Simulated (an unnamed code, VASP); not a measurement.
Mg3BiSb in VASP and in the unnamed code

```
CELL_PARAMETERS angstrom
4.60328 0.00000 0.00000
0.00000 4.60328 0.00000
0.00000 0.00000 6.99607
ATOMIC_POSITIONS crystal
Mg 0.50000 0.50000 0.01013
Mg 0.00000 0.50000 0.38102
Mg 0.50000 0.00000 0.38102
Sb 0.50000 0.50000 0.61009
Bi 0.00000 0.00000 0.07774
```

Alike in both runs: functional PBE; k mesh 8 × 8 × 6; occupations gaussian, width 0.1 eV; no spin polarisation.

The unnamed code relaxed the structure, and its values are those at the end. VASP's run is a single point on that final structure, the one shown.

|  | VASP | unnamed code |
| --- | --- | --- |
| version | VASP 6.6.1 | unnamed code |
| potentials or method | VASP PAW PBE potentials, release 64 (Mg, Sb, Bi_d) | scalar-relativistic, plane waves, PAW |
| plane-wave cutoff (eV) | 520 | 420 |
| valence electrons in the cell | 26 | 60 |

```tsv
	VASP	unnamed code	unnamed code less VASP
gap on the k mesh at the Fermi level (eV)	none	none	-
pressure (GPa)	0.0	0.0	+0.03
rms of the force components (eV/Å)	0.011	0.002	-0.0089
```

A gap of «none» marks a metal or a gap that the smearing closes. With one functional, cell and mesh, what is left measures potentials, basis and numerics. VASP's potentials hold 26 valence electrons a cell and the unnamed code's 60, so a difference there can come from the potentials and not from the codes.

Neither program's run includes spin-orbit coupling.

Cost of the runs:

- unnamed code: 98 s of wall time on 1 thread of an Arm Neoverse V2, started by `dft run input.yaml --threads 1 --pin off --max-ram 2560MiB --backend cpu --events-out ev --progress --plain --runs-dir out`.

Each time is that of a single run on a host shared with other jobs, which can slow it. The unnamed code's time covers its whole relaxation, of 4 steps. The unnamed code was a development build. These times show the scale of the cost.
